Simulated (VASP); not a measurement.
Wanted: the native input for a VASP 6.6.1 run.

```yaml
Task: relaxation of cell and atoms
Functional: PBE
Potentials_or_basis: VASP PAW PBE potentials, release 64 (Co, Si)
Cutoff: 600 eV
k_mesh: 20 × 20 × 20
Occupations: gaussian, width 0.1 eV
Spin: no spin polarisation
Dipole_correction: no
Further_INCAR_settings: ALGO = Normal; EDIFF = 1e-06; IBRION = 2; EDIFFG = -0.01; NSW = 100; ISIF = 3
```

The structure of CoSi lies in POSCAR:

```
CoSi
1.0
    0.0000000000      2.3304890702      2.3304890702
    2.3304890702      0.0000000000      2.3304890702
    2.3304890702      2.3304890702      0.0000000000
Co Si
1 1
Direct
    0.0000000000      0.0000000000      0.0000000000
    0.5000000000      0.5000000000      0.5000000000
```

The input as run:

INCAR

```
PREC = Accurate ; ENCUT = 600
EDIFF = 1E-6 ; ISMEAR = 0
SIGMA = 0.1 ; LREAL = F
LASPH = T ; NELM = 80
ALGO = Normal ; ISIF = 3
LWAVE = F ; LCHARG = F
GGA = PE ; IBRION = 2
NSW = 100 ; EDIFFG = -0.01
```

KPOINTS

```
regular mesh
0
Gamma
  20 20 20
```

Potentials or basis: VASP PAW PBE potentials, release 64 (Co, Si).

Run with:

```bash
$ cat potpaw_PBE.64/Co/POTCAR potpaw_PBE.64/Si/POTCAR > POTCAR
$ mpirun -np 1 vasp_std > vasp.out
```

Results of the run:

```
Pressure after relaxing : 0.1 GPa
Band gap on the k mesh  : zero (an odd number of electrons rules out a gap without spin polarisation)
```

Caveat: the relaxation stopped at its first step, so nothing moved; the run has no spin polarisation.

Run time: 73 s on 1 thread of Intel(R) Xeon(R) Platinum 8375C CPU @ 2.90GHz (Ice Lake), with other jobs on the host, peak memory 0.23 GiB.
